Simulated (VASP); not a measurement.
# TaN (Fm-3m) in VASP: electric field gradients with PBEsol

Aim: the electric field gradients of TaN with PBEsol.

Everything below comes from runs of VASP 6.6.1. Logs are shortened: lines on timing, memory, paths and dates and some standing lists are left out, and cuts for length are marked.

## 1. The cell of the first run

It takes space group Fm-3m (No. 225, cubic). The conventional cell has a = 4.329 Å, b = 4.329 Å, c = 4.329 Å, α = 90.00°, β = 90.00°, γ = 90.00°. Within 2.9 Å of Ta (site symmetry m-3m) lie 6 N at 2.16 Å. N (site symmetry m-3m) has 6 Ta at 2.16 Å within 2.9 Å.

## 2. Electric field gradients, PBEsol (10.14 Å³/atom)

INCAR

```
SYSTEM = TaN
  PREC = Accurate
  ENCUT = 520
  EDIFF = 1E-8
  ISMEAR = -1
  SIGMA = 0.02
  LREAL = .False.
  LASPH = .True.
  NELM = 120
  ALGO = Normal
  ISIF = 2
  LWAVE = .False.
  LCHARG = .False.
  GGA = PS
  LEFG = .True.
  NBANDS = 16
  GGA_COMPAT = .False.
```

KPOINTS

```
Automatic mesh
0
Gamma
  9 9 9
  0 0 0
```

POSCAR

```
TaN
1.0
    0.0000000000      2.1643753983      2.1643753983
    2.1643753983      0.0000000000      2.1643753983
    2.1643753983      2.1643753983      0.0000000000
Ta N
1 1
Direct
    0.5000000000      0.5000000000      0.5000000000
    0.0000000000      0.0000000000      0.0000000000
```

Potentials or basis: VASP PAW PBE potentials, release 64 (Ta_sv_GW, N).

Run with:

```
cat potpaw_PBE.64/Ta_sv_GW/POTCAR potpaw_PBE.64/N/POTCAR > POTCAR
mpirun -np 1 vasp_std > vasp.out
```

OUTCAR:

```text
SYSTEM = TaN
   PREC = Accurate
   ENCUT = 520
   EDIFF = 1E-8
   ISMEAR = -1
   LREAL = .False.
   LASPH = .True.
   NELM = 120
   ISIF = 2
   GGA = PS

 ion  position               nearest neighbor table
   1  0.500  0.500  0.500-   2 2.16   2 2.16   2 2.16   2 2.16   2 2.16   2 2.16
   2  0.000  0.000  0.000-   1 2.16   1 2.16   1 2.16   1 2.16   1 2.16   1 2.16

  LATTYP: Found a face centered cubic cell.
 ALAT       =     4.3287507966

  Lattice vectors:

 A1 = (   0.0000000000,   2.1643753983,   2.1643753983)
 A2 = (   2.1643753983,   0.0000000000,   2.1643753983)
 A3 = (   2.1643753983,   2.1643753983,   0.0000000000)

Analysis of symmetry for initial positions (statically):
=====================================================================
 Subroutine PRICEL returns:
 Original cell was already a primitive cell.

 Routine SETGRP: Setting up the symmetry group for a
 face centered cubic supercell.

 Subroutine GETGRP returns: Found 48 space group operations
 (whereof 48 operations were pure point group operations)
 out of a pool of 48 trial point group operations.

The static configuration has the point symmetry O_h .

Analysis of symmetry for dynamics (positions and initial velocities):
=====================================================================
 Subroutine PRICEL returns:
 Original cell was already a primitive cell.

 Routine SETGRP: Setting up the symmetry group for a
 face centered cubic supercell.

 Subroutine GETGRP returns: Found 48 space group operations
 (whereof 48 operations were pure point group operations)
 out of a pool of 48 trial point group operations.

The dynamic configuration has the point symmetry O_h .

 Subroutine INISYM returns: Found 48 space group operations
 (whereof 48 operations are pure point group operations),
 and found     1 'primitive' translations

----------------------------------------------------------------------------------------

                                     Primitive cell

  volume of cell :      20.2781

  direct lattice vectors                    reciprocal lattice vectors
     0.000000000  2.164375398  2.164375398    -0.231013530  0.231013530  0.231013530
     2.164375398  0.000000000  2.164375398     0.231013530 -0.231013530  0.231013530
     2.164375398  2.164375398  0.000000000     0.231013530  0.231013530 -0.231013530

  length of vectors
     3.060889042  3.060889042  3.060889042     0.400127170  0.400127170  0.400127170

  position of ions in fractional coordinates (direct lattice)
     0.500000000  0.500000000  0.500000000
     0.000000000  0.000000000  0.000000000

  ion indices of the primitive-cell ions
   primitive index   ion index
                 1           1
                 2           2

----------------------------------------------------------------------------------------

 KPOINTS: Automatic mesh

Automatic generation of k-mesh.
 Grid dimensions read from file:
 generate k-points for:    9    9    9

 Generating k-lattice:

  Cartesian coordinates                     Fractional coordinates (reciprocal lattice)
    -0.025668170  0.025668170  0.025668170     0.111111111  0.000000000  0.000000000
     0.025668170 -0.025668170  0.025668170     0.000000000  0.111111111  0.000000000
     0.025668170  0.025668170 -0.025668170     0.000000000  0.000000000  0.111111111

  Length of vectors
     0.044458574  0.044458574  0.044458574

  Shift w.r.t. Gamma in fractional coordinates (k-lattice)
     0.000000000  0.000000000  0.000000000

 Subroutine IBZKPT returns following result:
 ===========================================

 Found     35 irreducible k-points:

 Following reciprocal coordinates:
            Coordinates               Weight
  0.000000  0.000000  0.000000      1.000000
  0.111111  0.000000  0.000000      8.000000
  0.222222  0.000000  0.000000      8.000000
  0.333333  0.000000  0.000000      8.000000
  0.444444  0.000000  0.000000      8.000000
  0.111111  0.111111  0.000000      6.000000
[... 16 lines left out ...]
 -0.333333  0.333333  0.000000     12.000000
  0.444444  0.444444  0.000000      6.000000
 [... further k-points ...]
   k-points           NKPTS =     35   k-points in BZ     NKDIM =     35   number of bands    NBANDS=     16
   number of dos      NEDOS =    301   number of ions     NIONS =      2
   total plane-waves  NPLWV =  13824
   dimension x,y,z NGX =    24 NGY =   24 NGZ =   24
   dimension x,y,z NGXF=    48 NGYF=   48 NGZF=   48
   ions per type =               1   1
   NGX,Y,Z   is equivalent  to a cutoff of  13.04, 13.04, 13.04 a.u.
   NGXF,Y,Z  is equivalent  to a cutoff of  26.07, 26.07, 26.07 a.u.
 SYSTEM =  TaN
   PREC   = accura    normal or accurate (medium, high low for compatibility)
   ISTART =      0    job   : 0-new  1-cont  2-samecut
   ICHARG =      2    charge: 1-file 2-atom 10-const
   ISPIN  =      1    spin polarized calculation?
   LNONCOLLINEAR =      F non collinear calculations
   LSORBIT =      F    spin-orbit coupling
   LASPH  =      T    aspherical Exc in radial PAW
   ENCUT  =  520.0 eV  38.22 Ry    6.18 a.u.   5.69  5.69  5.69*2*pi/ulx,y,z
   NELM   =    120;   NELMIN=  2; NELMDL= -5     # of ELM steps
   EDIFF  = 0.1E-07   stopping-criterion for ELM
   LREAL  =      F    real-space projection
   EDIFFG = 0.1E-06   stopping-criterion for IOM
   NSW    =      0    number of steps for IOM
   IBRION =     -1    ionic relax: 0-MD 1-quasi-New 2-CG
   NFREE  =      0    steps in history (QN), initial steepest desc. (CG)
   ISIF   =      2    stress and relaxation
   ISYM   =      2    0-nonsym 1-usesym 2-fastsym
   POTIM  = 0.5000    time-step for ionic-motion
   TEBEG  =    0.0;   TEEND  =   0.0 temperature during run
   PSTRESS=    0.0 pullay stress
   NELECT =      18.0000    total number of electrons
   NUPDOWN=      -1.0000    fix difference up-down
   EMIN   =  10.00;   EMAX   =-10.00  energy-range for DOS
   EFERMI =   0.00;   METHOD = LEGACY
   ISMEAR =    -1;   SIGMA  =   0.02  broadening in eV -4-tet -1-fermi 0-gaus
   EFERMI_NEDOS =   21; number of points for ismear=-14 and -15
   IALGO  =     38    algorithm
   IMIX   =      4    mixing-type and parameters
     AMIX     =   0.40;   BMIX     =  1.00
     AMIX_MAG =   1.60;   BMIX_MAG =  1.00
  volume/ion in A,a.u.               =      10.14        68.42
  Fermi-wavevector in a.u.,A,eV,Ry     =   1.573342  2.973185 33.679921  2.475404
  Thomas-Fermi vector in A             =   2.674641
   LORBIT       =      0    0 simple, 1 ext, 2 COOP (PROOUT), +10 PAW based schemes
   GGA     = PS    functional components
   LHFCALC =     F    Hartree Fock is set to
   AEXX    =    0.0000 exact exchange contribution
   IVDW    =     0    specifies the selected vdW correction
   LEPSILON=     F    determine dielectric tensor
   LRPA    =     F    only Hartree local field effects (RPA)
 non-spin polarized calculation
  energy-cutoff  :      520.00
  volume of cell :       20.28
 maximum number of plane-waves:       556
   NGX = 11   NGY = 11   NGZ = 11

 number of electron      18.0000000 magnetization

 Free energy of the ion-electron system (eV)
  ---------------------------------------------------
  ext. energy  EPLUGINS =         0.00000000
  ---------------------------------------------------
  free energy    TOTEN  =       -25.73137642 eV

  energy without entropy =      -25.73034667  energy(sigma->0) =      -25.73086154

 E-fermi :  14.2802     XC(G=0): -14.2394

 val. band max:       14.1647651936   @ k =  -0.4444   0.2222   0.1111
 cond. band min:      14.3074511719   @ k =  -0.2222   0.2222   0.0000
 fundamental gap:      0.1426859783
 Fermi energy:        14.2802068797

 k-point     1 :       0.0000    0.0000    0.0000
  band No.  band energies     occupation
      1     -55.0344      2.00000
      2     -21.2089      2.00000
      3     -21.2089      2.00000
      4     -21.2089      2.00000
      5      -4.7904      2.00000
      6      10.4599      2.00000
[... 8 lines left out ...]
     15      23.5276      0.00000
     16      39.4702      0.00000
[... 419 lines left out ...]
 k-point    24 :       0.4444    0.4444    0.0000
  band No.  band energies     occupation
      1     -54.9428      2.00000
      2     -22.0570      2.00000
      3     -21.5378      2.00000
      4     -21.5378      2.00000
      5      -3.4731      2.00000
      6       7.4077      2.00000
[... 8 lines left out ...]
     15      23.8800      0.00000
     16      30.8562      0.00000

 [... further k-points ...]

------------------------ aborting loop because EDIFF is reached ----------------------------------------

  FORCE on cell =-STRESS in cart. coord.  units (eV):
  Direction    XX          YY          ZZ          XY          YZ          ZX
  --------------------------------------------------------------------------------------
  -------------------------------------------------------------------------------------
  Total        1.5410147      1.5410147      1.5410147     -0.0000000     -0.0000000     -0.0000000
  in kB      121.7557817    121.7557817    121.7557817     -0.0000000     -0.0000000     -0.0000000
  external PRESSURE =     121.7557817 kB  Pullay stress =       0.0000000 kB

 VOLUME and BASIS-vectors are now :
 -----------------------------------------------------------------------------
  energy-cutoff  :      520.00
  volume of cell :       20.28
      direct lattice vectors                 reciprocal lattice vectors
     0.000000000  2.164375398  2.164375398    -0.231013530  0.231013530  0.231013530
     2.164375398  0.000000000  2.164375398     0.231013530 -0.231013530  0.231013530
     2.164375398  2.164375398  0.000000000     0.231013530  0.231013530 -0.231013530

 POSITION                                       TOTAL-FORCE (eV/Angst)
 -----------------------------------------------------------------------------------
      2.16438      2.16438      2.16438         0.000000      0.000000      0.000000
      0.00000      0.00000      0.00000        -0.000000     -0.000000     -0.000000
 -----------------------------------------------------------------------------------
    total drift:                                0.000000     -0.000000      0.000000

  FREE ENERGIE OF THE ION-ELECTRON SYSTEM (eV)
  ---------------------------------------------------
  free  energy   TOTEN  =       -25.7313764170 eV

  energy  without entropy=      -25.7303466726  energy(sigma->0) =      -25.73086154

 Electric field gradients (V/A^2)
---------------------------------------------------------------------
 ion       V_xx      V_yy      V_zz      V_xy      V_xz      V_yz
---------------------------------------------------------------------
   1      -0.000    -0.000     0.000    -0.000    -0.000    -0.000
   2      -0.000    -0.000    -0.000    -0.000    -0.000    -0.000
---------------------------------------------------------------------

 Electric field gradients after diagonalization (V/A^2)
 (convention: |V_zz| > |V_xx| > |V_yy|)
----------------------------------------------------------------------
 ion       V_xx      V_yy      V_zz     asymmetry (V_yy - V_xx)/ V_zz
----------------------------------------------------------------------
   1       0.000     0.000    -0.000       0.000
   2       0.000     0.000    -0.001       0.000
----------------------------------------------------------------------

           NMR quadrupolar parameters

 Cq : quadrupolar parameter    Cq=e*Q*V_zz/h
 eta: asymmetry parameters     (V_yy - V_xx)/ V_zz
 Q  : nuclear electric quadrupole moment in mb (millibarn)
----------------------------------------------------------------------
 ion       Cq(MHz)       eta       Q (mb)
----------------------------------------------------------------------
   1      -0.000       0.000       1.000
   2      -0.000       0.000       1.000
----------------------------------------------------------------------
```

Run time: 8.4 s. Hardware: 1 thread of Intel Xeon Platinum 8488C (Sapphire Rapids), shared host; peak memory 0.15 GiB.

Results:

```
Free energy                             : -25.7314 eV
Pressure                                : 12.2 GPa
Band gap on the k mesh                  : zero (bands 9 and 10 overlap by 3.92 eV)
Largest electric field gradient by atom : under 0.05 V/Å² on every atom
```

Caveat: the cell stands under pressure; the PAW data sets were made with another functional, which shifts forces and pressure a little; spin-orbit coupling is left out, which moves the levels of the heavy elements.

The gap in the log of VASP goes by the Fermi energy; the results here count the filled bands.